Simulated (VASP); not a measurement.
## NiO: single point with r2SCAN

The system is NiO.

```xyz
2
Lattice="0.0096 2.0501 2.0500 2.0692 -0.0005 2.0601 2.0707 2.0616 -0.0020" Properties=species:S:1:pos:R:3 pbc="T T T"
Ni    2.0577    2.0482    0.0480
O     2.0997    2.0147    2.1155
```

```yaml
Program: VASP 6.6.1
Task: single point
Functional: r2SCAN
Potentials_or_basis: VASP PAW PBE potentials, release 64 (Ni, O)
Cutoff: 660 eV
k_mesh: 7 × 7 × 7
Occupations: tetrahedron
Spin: collinear spin
Starting_moments: "[0.13, 0.13] μB"
Dipole_correction: no
Further_INCAR_settings: ALGO = Normal; EDIFF = 1e-06; NBANDS = 19
```

- Pressure: -1.9 GPa
- Largest force: 0.363 eV/Å
- Band gap on the k mesh: zero (filled and empty bands overlap)
- Net moment: 0.00 μB per cell
- Valence electrons inside the program's atomic spheres: Ni 9.14; O 5.00

Forces in eV/Å, atoms in the order of the input:
```
Ni   0.283 -0.210  0.086
O   -0.283  0.210 -0.086
```

Stress tensor (GPa, compression positive):
```
-1.74 -0.24 -0.25
-0.24 -1.77  0.33
-0.25  0.33 -2.13
```

Levels at points of the mesh, in eV from the Fermi level:
Spin up:
```csv
k point,band 4,band 5,band 6,band 7,band 8,band 9,band 10,band 11,band 12,band 13
"(0.00, 0.00, 0.00)",-3.67,-2.44,-2.37,-2.36,-1.64,-1.62,2.20,18.64,19.83,19.86
```
Spin down:
```csv
k point,band 4,band 5,band 6,band 7,band 8,band 9,band 10,band 11,band 12,band 13
"(0.00, 0.00, 0.00)",-3.67,-2.44,-2.37,-2.36,-1.66,-1.61,2.20,18.64,19.83,19.86
```

Wall time 13 min on 1 thread of Oxide Virtual Turin-like Processor, on a shared host, peak memory 0.23 GiB.

Caveat: the k points lie up to 0.38 Å⁻¹ apart, too coarse for converged energies and pressures of a metal; the PAW data sets were made with another functional, which shifts forces and pressure a little; semilocal functionals often make such compounds metallic where correlation or magnetic order opens a gap, which also shifts bond lengths; tetrahedron occupations give inexact forces and stress in metals. With open d or f shells a metallic result of r2SCAN can be an artefact of self-interaction; +U or a hybrid may open a gap.
